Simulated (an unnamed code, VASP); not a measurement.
Two plane-wave programs on Y2Be2N

```
Y Be N
1.0
     3.54247    0.00000    0.00000
    -1.77124    3.06787    0.00000
     0.00000    0.00000    7.87039
Y Be N
2 2 1
Direct
  0.33333 0.66667 0.33211
  0.66667 0.33333 0.66789
  0.33333 0.66667 0.95148
  0.66667 0.33333 0.04852
  0.00000 0.00000 0.50000
```

Alike in both runs: functional PBE; k mesh 12 × 12 × 6; occupations gaussian, width 0.1 eV; no spin polarisation.

The unnamed code relaxed the structure, and its values are those at the end. VASP's run is a single point on that final structure, the one shown.

|  | VASP | unnamed code |
| --- | --- | --- |
| version | VASP 6.6.1 | unnamed code |
| potentials or method | VASP PAW PBE potentials, release 64 (Y_sv, Be, N) | scalar-relativistic, plane waves, PAW |
| plane-wave cutoff (eV) | 520 | 420 |
| valence electrons in the cell | 31 | 31 |

|  | VASP | unnamed code | unnamed code less VASP |
| --- | --- | --- | --- |
| gap on the k mesh at the Fermi level (eV) | none | none | - |
| pressure (GPa) | -0.1 | 0.0 | +0.09 |

A gap of «none» marks a metal or a gap that the smearing closes.

Run times:

- unnamed code: 29 s of wall time on 1 thread of an Intel Xeon 6975P-C (Granite Rapids), started by `dft run input.yaml --threads 1 --pin off --max-ram 2560MiB --backend cpu --events-out ev --progress --plain --runs-dir out`.

Each run was timed once on a shared host, so it is rough. The unnamed code's time covers its whole relaxation, of 6 steps. The unnamed code was a development build. These times show the scale of the cost.
